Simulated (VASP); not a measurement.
# HfO2 in VASP: a series of runs

Runs on HfO2. Level: PBE+D3(BJ). Tasks: relaxation of the atoms.

All numbers are computed with VASP 6.6.1; they aren't measurements. Logs are shortened: lines on timing, memory, paths and dates and some standing lists are left out, and cuts for length are marked.

### Step 1. The cell of the first run

The cell holds a slab with vacuum, 3 atoms: a = 3.047 Å, b = 3.047 Å, c = 32.000 Å, α = 90.00°, β = 90.00°, γ = 120.00°.

### Step 2. Relaxation of the atoms, PBE+D3(BJ) (biaxial strain -0.020)

The input, INCAR:

```
PREC     = Accurate       # precision mode
ENCUT    = 520            # plane-wave cutoff, eV
EDIFF    = 1E-7           # SCF threshold, eV
ISMEAR   = 0              # smearing method
SIGMA    = 0.02           # smearing width, eV
LREAL    = F              # projectors in reciprocal space
LASPH    = T              # aspherical terms in the spheres
NELM     = 120            # most SCF steps
ALGO     = Normal         # electronic algorithm
ISIF     = 2              # what is computed and relaxed
LWAVE    = F              # write WAVECAR
LCHARG   = F              # write CHGCAR
LDIPOL   = T            
IDIPOL   = 3            
DIPOL    = 0.5 0.5 0.500
GGA      = PE             # functional
IVDW     = 12             # dispersion correction
IBRION   = 2              # ionic algorithm
NSW      = 60             # ionic steps
EDIFFG   = -0.01          # ionic threshold
GGA_COMPAT= F            
NELMIN   = 4            
NELMDL   = -8
```

The input, KPOINTS:

```
Automatic mesh
0
Gamma
  12 12 1
```

The input, POSCAR:

```
HfO2
1.0
    3.0466128851      0.0000000000      0.0000000000
   -1.5233064425      2.6384441540      0.0000000000
    0.0000000000      0.0000000000     32.0000000000
Hf O
1 2
Direct
    0.0000000000      0.0000000000      0.5000000000
    0.3333333333      0.6666666667      0.5364265741
    0.3333333333      0.6666666667      0.4635734259
```

Potentials or basis: VASP PAW PBE potentials, release 64 (Hf_pv, O).

Started as:

```bash
cat potpaw_PBE.64/Hf_pv/POTCAR potpaw_PBE.64/O/POTCAR > POTCAR
mpirun -np 1 vasp_std > vasp.out
```

OUTCAR:

```text
PREC = Accurate
   ENCUT = 520
   EDIFF = 1E-7
   ISMEAR = 0
   LREAL = F
   LASPH = T
   NELM = 120
   ISIF = 2
   GGA = PE
   IVDW = 12
   IBRION = 2
   NSW = 60
   EDIFFG = -0.01
   NELMIN = 4
   NELMDL = -8
 IVDW          = 12

 ion  position               nearest neighbor table
   1  0.000  0.000  0.500-   2 2.11   3 2.11   2 2.11   3 2.11   2 2.11   3 2.11
   2  0.333  0.667  0.536-   1 2.11   1 2.11   1 2.11
   3  0.333  0.667  0.464-   1 2.11   1 2.11   1 2.11

  LATTYP: Found a hexagonal cell.
 ALAT       =     3.0466128851
 C/A-ratio  =    10.5034676892

  Lattice vectors:

 A1 = (   3.0466128851,   0.0000000000,   0.0000000000)
 A2 = (  -1.5233064425,   2.6384441540,   0.0000000000)
 A3 = (   0.0000000000,   0.0000000000,  32.0000000000)

Analysis of symmetry for initial positions (statically):
=====================================================================
 Subroutine PRICEL returns:
 Original cell was already a primitive cell.

 Routine SETGRP: Setting up the symmetry group for a
 hexagonal supercell.

 Subroutine GETGRP returns: Found 12 space group operations
 (whereof 12 operations were pure point group operations)
 out of a pool of 24 trial point group operations.

The static configuration has the point symmetry D_3h.

Analysis of symmetry for dynamics (positions and initial velocities):
=====================================================================
 Subroutine PRICEL returns:
 Original cell was already a primitive cell.

 Routine SETGRP: Setting up the symmetry group for a
 hexagonal supercell.

 Subroutine GETGRP returns: Found 12 space group operations
 (whereof 12 operations were pure point group operations)
 out of a pool of 24 trial point group operations.

The dynamic configuration has the point symmetry D_3h.

 Subroutine INISYM returns: Found 12 space group operations
 (whereof 12 operations are pure point group operations),
 and found     1 'primitive' translations

----------------------------------------------------------------------------------------

                                     Primitive cell

  volume of cell :     257.2262

  direct lattice vectors                    reciprocal lattice vectors
     3.046612885  0.000000000  0.000000000     0.328233365  0.189505622  0.000000000
    -1.523306443  2.638444154  0.000000000     0.000000000  0.379011244  0.000000000
     0.000000000  0.000000000 32.000000000     0.000000000  0.000000000  0.031250000

  length of vectors
     3.046612885  3.046612885 32.000000000     0.379011244  0.379011244  0.031250000

  position of ions in fractional coordinates (direct lattice)
     0.000000000  0.000000000  0.500000000
     0.333333333  0.666666667  0.536426574
     0.333333333  0.666666667  0.463573426

  ion indices of the primitive-cell ions
   primitive index   ion index
                 1           1
                 2           2
                 3           3

----------------------------------------------------------------------------------------

 KPOINTS: Automatic mesh

Automatic generation of k-mesh.
 Grid dimensions read from file:
 generate k-points for:   12   12    1

 Generating k-lattice:

  Cartesian coordinates                     Fractional coordinates (reciprocal lattice)
     0.027352780  0.015792135  0.000000000     0.083333333 -0.000000000  0.000000000
     0.000000000  0.031584270  0.000000000     0.000000000  0.083333333  0.000000000
     0.000000000  0.000000000  0.031250000     0.000000000  0.000000000  1.000000000

  Length of vectors
     0.031584270  0.031584270  0.031250000

  Shift w.r.t. Gamma in fractional coordinates (k-lattice)
     0.000000000  0.000000000  0.000000000

 Subroutine IBZKPT returns following result:
 ===========================================

 Found     19 irreducible k-points:

 Following reciprocal coordinates:
            Coordinates               Weight
  0.000000  0.000000  0.000000      1.000000
  0.083333  0.000000  0.000000      6.000000
  0.166667  0.000000  0.000000      6.000000
  0.250000 -0.000000  0.000000      6.000000
  0.333333  0.000000  0.000000      6.000000
  0.416667  0.000000  0.000000      6.000000
[... 11 lines left out ...]
  0.333333  0.250000  0.000000     12.000000
  0.333333  0.333333  0.000000      2.000000
   k-points           NKPTS =     19   k-points in BZ     NKDIM =     19   number of bands    NBANDS=     15
   number of dos      NEDOS =    301   number of ions     NIONS =      3
   total plane-waves  NPLWV = 138240
   dimension x,y,z NGX =    24 NGY =   24 NGZ =  240
   dimension x,y,z NGXF=    48 NGYF=   48 NGZF=  480
   ions per type =               1   2
   NGX,Y,Z   is equivalent  to a cutoff of  13.10, 13.10, 12.47 a.u.
   NGXF,Y,Z  is equivalent  to a cutoff of  26.19, 26.19, 24.94 a.u.
 SYSTEM =  unknown system
   PREC   = accura    normal or accurate (medium, high low for compatibility)
   ISTART =      0    job   : 0-new  1-cont  2-samecut
   ICHARG =      2    charge: 1-file 2-atom 10-const
   ISPIN  =      1    spin polarized calculation?
   LNONCOLLINEAR =      F non collinear calculations
   LSORBIT =      F    spin-orbit coupling
   LASPH  =      T    aspherical Exc in radial PAW
   ENCUT  =  520.0 eV  38.22 Ry    6.18 a.u.   5.66  5.66 59.50*2*pi/ulx,y,z
   NELM   =    120;   NELMIN=  4; NELMDL= -8     # of ELM steps
   EDIFF  = 0.1E-06   stopping-criterion for ELM
   LREAL  =      F    real-space projection
   EDIFFG = -.1E-01   stopping-criterion for IOM
   NSW    =     60    number of steps for IOM
   IBRION =      2    ionic relax: 0-MD 1-quasi-New 2-CG
   NFREE  =      1    steps in history (QN), initial steepest desc. (CG)
   ISIF   =      2    stress and relaxation
   ISYM   =      2    0-nonsym 1-usesym 2-fastsym
   POTIM  = 0.5000    time-step for ionic-motion
   TEBEG  =    0.0;   TEEND  =   0.0 temperature during run
   PSTRESS=    0.0 pullay stress
   NELECT =      22.0000    total number of electrons
   NUPDOWN=      -1.0000    fix difference up-down
   EMIN   =  10.00;   EMAX   =-10.00  energy-range for DOS
   EFERMI =   0.00;   METHOD = LEGACY
   ISMEAR =     0;   SIGMA  =   0.02  broadening in eV -4-tet -1-fermi 0-gaus
   EFERMI_NEDOS =   21; number of points for ismear=-14 and -15
   IALGO  =     38    algorithm
   IMIX   =      4    mixing-type and parameters
     AMIX     =   0.40;   BMIX     =  1.00
     AMIX_MAG =   1.60;   BMIX_MAG =  1.00
  volume/ion in A,a.u.               =      85.74       578.62
  Fermi-wavevector in a.u.,A,eV,Ry     =   0.721291  1.363043  7.078582  0.520261
  Thomas-Fermi vector in A             =   1.810962
   LORBIT       =      0    0 simple, 1 ext, 2 COOP (PROOUT), +10 PAW based schemes
   GGA     = PE    functional components
   LHFCALC =     F    Hartree Fock is set to
   AEXX    =    0.0000 exact exchange contribution
   IVDW    =    12    specifies the selected vdW correction
   LEPSILON=     F    determine dielectric tensor
   LRPA    =     F    only Hartree local field effects (RPA)
 conjugate gradient relaxation of ions
 non-spin polarized calculation
 Gauss-broadening in eV      SIGMA  =   0.02
  energy-cutoff  :      520.00
  volume of cell :      257.23
 maximum number of plane-waves:      6995
 NGX is ok and might be reduce to    24
   NGX = 11   NGY = 11   NGZ =119

--------------------------------------- Ionic step        1  -------------------------------------------

 number of electron      22.0000012 magnetization

 Free energy of the ion-electron system (eV)
  ---------------------------------------------------
  ext. energy  EPLUGINS =         0.00000000
  ---------------------------------------------------
  free energy    TOTEN  =       -28.08782799 eV

  energy without entropy =      -28.08782799  energy(sigma->0) =      -28.08782799

------------------------ aborting loop because EDIFF is reached ----------------------------------------

 Edisp (eV)   -0.35967

 E8    (eV) :    -0.1639

  FORCE on cell =-STRESS in cart. coord.  units (eV):
  Direction    XX          YY          ZZ          XY          YZ          ZX
  --------------------------------------------------------------------------------------
  -------------------------------------------------------------------------------------
  Total       2.34701     2.34701     0.30033     0.00000     0.00000    -0.00000
  in kB      14.61874    14.61874     1.87068     0.00000     0.00000    -0.00000
  external pressure =       10.37 kB  Pullay stress =        0.00 kB
[... 18 lines left out ...]
  FREE ENERGIE OF THE ION-ELECTRON SYSTEM (eV)
  ---------------------------------------------------
  free  energy   TOTEN  =       -28.4474962412 eV

  energy  without entropy=      -28.4474962412  energy(sigma->0) =      -28.44749624

 dipolmoment           0.000000      0.000000      0.000000 electrons x Angstroem

--------------------------------------- Ionic step        2  -------------------------------------------

 number of electron      22.0000010 magnetization

------------------------ aborting loop because EDIFF is reached ----------------------------------------

 Edisp (eV)   -0.35936

 E8    (eV) :    -0.1638
[... 30 lines left out ...]
  energy  without entropy=      -28.4481672941  energy(sigma->0) =      -28.44816729

--------------------------------------- Ionic step        3  -------------------------------------------

 number of electron      22.0000011 magnetization

 dipolmoment           0.000000      0.000000     -0.000000 electrons x Angstroem

 Free energy of the ion-electron system (eV)
  ---------------------------------------------------
  ext. energy  EPLUGINS =         0.00000000
  ---------------------------------------------------
  free energy    TOTEN  =       -28.08883303 eV

  energy without entropy =      -28.08883303  energy(sigma->0) =      -28.08883303

 E-fermi :  -6.7154     XC(G=0):  -1.9162

 val. band max:       -6.8357781134   @ k =   0.1667   0.1667   0.0000
 cond. band min:      -4.6975896240   @ k =   0.2500   0.2500   0.0000
 fundamental gap:      2.1381884894
 Fermi energy:        -6.7153951864

 k-point     1 :       0.0000    0.0000    0.0000
  band No.  band energies     occupation
      1     -36.4884      2.00000
      2     -36.0243      2.00000
      3     -36.0243      2.00000
      4     -24.6454      2.00000
      5     -22.4982      2.00000
      6     -11.3291      2.00000
      7      -9.8300      2.00000
      8      -9.8300      2.00000
      9      -8.5060      2.00000
     10      -8.5060      2.00000
     11      -7.0935      2.00000
     12      -3.0594      0.00000
     13      -1.0901      0.00000
     14      -0.4995      0.00000
     15      -0.4995      0.00000
[... 309 lines left out ...]
      1     -36.9896      2.00000
      2     -36.6981      2.00000
      3     -36.1385      2.00000
      4     -23.2193      2.00000
      5     -23.1000      2.00000
      6     -11.2515      2.00000
      7     -10.1182      2.00000
      8      -9.5528      2.00000
      9      -9.3176      2.00000
     10      -8.1711      2.00000
     11      -7.1161      2.00000
     12      -4.5627      0.00000
     13      -1.4248      0.00000
     14       1.4100      0.00000
     15       2.4676      0.00000

------------------------ aborting loop because EDIFF is reached ----------------------------------------

 vacuum level on the upper side and lower side of the slab       (xc-potential included)        -0.123        -0.123

 Edisp (eV)   -0.35945

 E8    (eV) :    -0.1638

  FORCE on cell =-STRESS in cart. coord.  units (eV):
  Direction    XX          YY          ZZ          XY          YZ          ZX
  --------------------------------------------------------------------------------------
  -------------------------------------------------------------------------------------
  Total       2.26124     2.26124    -0.04659     0.00000     0.00000     0.00000
  in kB      14.08452    14.08452    -0.29017     0.00000     0.00000     0.00000
  external pressure =        9.29 kB  Pullay stress =        0.00 kB
[... 18 lines left out ...]
  FREE ENERGIE OF THE ION-ELECTRON SYSTEM (eV)
  ---------------------------------------------------
  free  energy   TOTEN  =       -28.4482786473 eV

  energy  without entropy=      -28.4482786473  energy(sigma->0) =      -28.44827865

 reached required accuracy - stopping structural energy minimisation

 vacuum level on the upper side and lower side of the slab         1.416         1.416
```

It took 4.7 min on 1 thread of Intel Xeon Platinum 8259CL at 2.50GHz (Skylake/Cascade Lake), shared host; peak memory 0.43 GiB.

What came out:

```yaml
Free_energy: -28.4483 eV
Energy_gained_by_relaxing: 0.3 meV/atom
Ionic_steps: 3
Band_gap_on_the_k_mesh: 2.14 eV, indirect (least direct gap 2.26 eV)
Dispersion_energy_per_atom: -0.120 eV
```

Step by step:
```csv
step,energy change (eV),largest force (eV/Å),pressure (GPa)
1,0.0000,0.1501,1.04
2,-0.0007,0.0560,0.89
3,-0.0008,0.0003,0.93
```

Final structure:
```
CELL_PARAMETERS angstrom
3.04661 0.00000 0.00000
-1.52331 2.63844 0.00000
0.00000 0.00000 32.00000
ATOMIC_POSITIONS crystal
Hf 0.00000 0.00000 0.50000
O 0.33333 0.66667 0.53659
O 0.33333 0.66667 0.46341
```

Caveat: the cell differs from its parent crystal (biaxial strain -0.020); spin-orbit coupling is left out, which moves the levels of the heavy elements.

### Step 3. Relaxation of the atoms, PBE+D3(BJ) (strain along x -0.020)

The input, INCAR:

```
SYSTEM = HfO2
PREC = Accurate
ENCUT = 520
EDIFF = 1E-7
ISMEAR = 0
SIGMA = 0.02
LREAL = .FALSE.
LASPH = .TRUE.
NELM = 120
ALGO = Normal
ISIF = 2
LWAVE = .FALSE.
LCHARG = .FALSE.
LDIPOL = .TRUE.
IDIPOL = 3
DIPOL = 0.5 0.5 0.500
GGA = PE
IVDW = 12
IBRION = 2
NSW = 60
EDIFFG = -0.01
GGA_COMPAT = .FALSE.
NELMIN = 4
NELMDL = -8
KPAR = 4
```

The input, KPOINTS:

```
regular mesh
0
G
  12 12 1
  0 0 0
```

The input, POSCAR:

```
HfO2
1.0
    3.0466128609      0.0000000000      0.0000000000
   -1.5233064305      2.6922899317      0.0000000000
    0.0000000000      0.0000000000     32.0000000000
Hf O
1 2
Direct
    0.0000000000      0.0000000000      0.5000000000
    0.3333333333      0.6666666667      0.5364265751
    0.3333333333      0.6666666667      0.4635734249
```

Potentials or basis: VASP PAW PBE potentials, release 64 (Hf_pv, O).

Started as:

```bash
cat potpaw_PBE.64/Hf_pv/POTCAR potpaw_PBE.64/O/POTCAR > POTCAR
mpirun -np 4 vasp_std > vasp.out
```

Run time: 63 s. Hardware: 4 MPI ranks of Intel Xeon 6975P-C (Granite Rapids), shared host; peak memory 0.51 GiB.

The run converged. Its results:

| Item | Value |
| --- | --- |
| Free energy | -28.4761 eV |
| Energy gained by relaxing | 0.1 meV/atom |
| Ionic steps | 2 |
| Band gap on the k mesh | 2.07 eV, indirect (least direct gap 2.18 eV) |
| Dispersion energy per atom | -0.117 eV |

Step by step:
| step | energy change (eV) | largest force (eV/Å) | pressure (GPa) |
| --- | --- | --- | --- |
| 1 | 0.0000 | 0.0689 | 0.36 |
| 2 | -0.0002 | 0.0020 | 0.36 |

Final structure:
```
Hf O
1.0
     3.04661    0.00000    0.00000
    -1.52331    2.69229    0.00000
     0.00000    0.00000   32.00000
Hf O
1 2
Direct
  0.00062 0.00123 0.50000
  0.33302 0.66605 0.53642
  0.33302 0.66605 0.46358
```

Levels at points of the mesh, in eV from the valence-band top:
```csv
k point,band 9,band 10,band 11,band 12,band 13,band 14
"(0.00, 0.00, 0.00)",-1.78,-1.70,-0.25,3.66,5.53,6.08
"(0.50, 0.00, 0.00)",-2.77,-1.56,-0.10,2.56,6.65,7.12
"(0.00, 0.50, 0.00)",-2.78,-1.49,-0.13,2.44,6.65,7.13
```

Caveat: the cell differs from its parent crystal (strain along x -0.020); spin-orbit coupling is left out, which moves the levels of the heavy elements.
